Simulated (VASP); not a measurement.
Set up this calculation in VASP 6.6.1, as the native input.

* Task: single point
* Functional: PBE
* Potentials or basis: VASP PAW PBE potentials, release 64 (Al, H)
* Cutoff: 400 eV
* k mesh: 9 × 9 × 1
* Occupations: gaussian, width 0.1 eV
* Spin: collinear spin, zero start
* Starting moments: [0.0, 0.0, 0.0, 0.0] μB
* Dipole correction: yes
* Further INCAR settings: ALGO = Normal; EDIFF = 1e-06; NBANDS = 17; ISYM = 0; NELMDL = -8

The structure of Al3H lies in POSCAR:

```
Al3H
1.0
    2.8567582918      0.0000000000      0.0000000000
   -1.4283791459      2.4740252532      0.0000000000
    0.0000000000      0.0000000000     20.1013782055
Al H
3 1
Direct
    0.6666666667      0.3333333333      0.1989913308
    0.3333333333      0.6666666667      0.3134471548
    0.0000000000      0.0000000000      0.4278999240
    0.3333333333      0.6666666667      0.3980355435
```

One way to write it, as run:

INCAR

```
  PREC = Accurate
  ENCUT = 400
  EDIFF = 1E-6
  ISMEAR = 0
  SIGMA = 0.1
  LREAL = False
  LASPH = True
  NELM = 200
  ALGO = Normal
  ISIF = 2
  LWAVE = False
  LCHARG = True
  ISPIN = 2
  MAGMOM = 0 0 0 0
  LORBIT = 11
  LDIPOL = True
  IDIPOL = 3
  DIPOL = 0.5 0.5 0.335
  GGA = PE
  LELF = True
  LVHAR = True
  LVACPOTAV = True
  ISYM = 0
  NBANDS = 17
  GGA_COMPAT = False
  NELMDL = -8
```

KPOINTS

```
Automatic mesh
0
Gamma
  9 9 1
```

Potentials or basis: VASP PAW PBE potentials, release 64 (Al, H).

The run is started by

```console
$ cat potpaw_PBE.64/Al/POTCAR potpaw_PBE.64/H/POTCAR > POTCAR
$ mpirun -np 1 vasp_std > vasp.out
```

It gave:

```json
{"Largest force": "1.194 eV/Å", "Band gap on the k mesh": "zero (filled and empty bands overlap)", "Net moment": "0.00 μB per cell", "Valence electrons inside the program's atomic spheres": "Al 0.77, 0.79 (each value once); H 0.64"}
```

It took 5.9 min on 1 thread of Intel(R) Xeon(R) Processor (Emerald Rapids), on a shared host, peak memory 0.31 GiB.
